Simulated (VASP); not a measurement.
A run of VASP 6.6.1:

INCAR

```
  PREC = Accurate
  ENCUT = 520
  EDIFF = 1E-6
  ISMEAR = 0
  SIGMA = 0.15
  LREAL = False
  LASPH = True
  NELM = 80
  ALGO = Fast
  ISIF = 2
  LWAVE = False
  LCHARG = False
  GGA = PS
  NBANDS = 18
```

File KPOINTS:

```
Automatic mesh
0
Gamma
  20 20 10
```

File POSCAR:

```
Au
1.0
    1.4113099650     -2.5559330250      0.0000000000
    1.4113099650      2.5559330250      0.0000000000
    0.0000000000      0.0000000000      4.8931696100
Au
2
Direct
    0.6946714619      0.3053285381      0.2500000000
    0.3346720300      0.6653279700      0.7500000000
```

Potentials or basis: VASP PAW PBE potentials, release 64 (Au).

Run with:

```bash
$ cat potpaw_PBE.64/Au/POTCAR > POTCAR
$ mpirun -np 1 vasp_std > vasp.out
```

Hardware: 1 thread of Intel(R) Xeon(R) Platinum 8488C (Sapphire Rapids), with other jobs on the host.

Problem. How long does it take, and how much memory?

Solution. It took 3.4 min on 1 thread of Intel(R) Xeon(R) Platinum 8488C (Sapphire Rapids), with other jobs on the host, peak memory 0.43 GiB. Counts: scf iterations 12, k points 666.
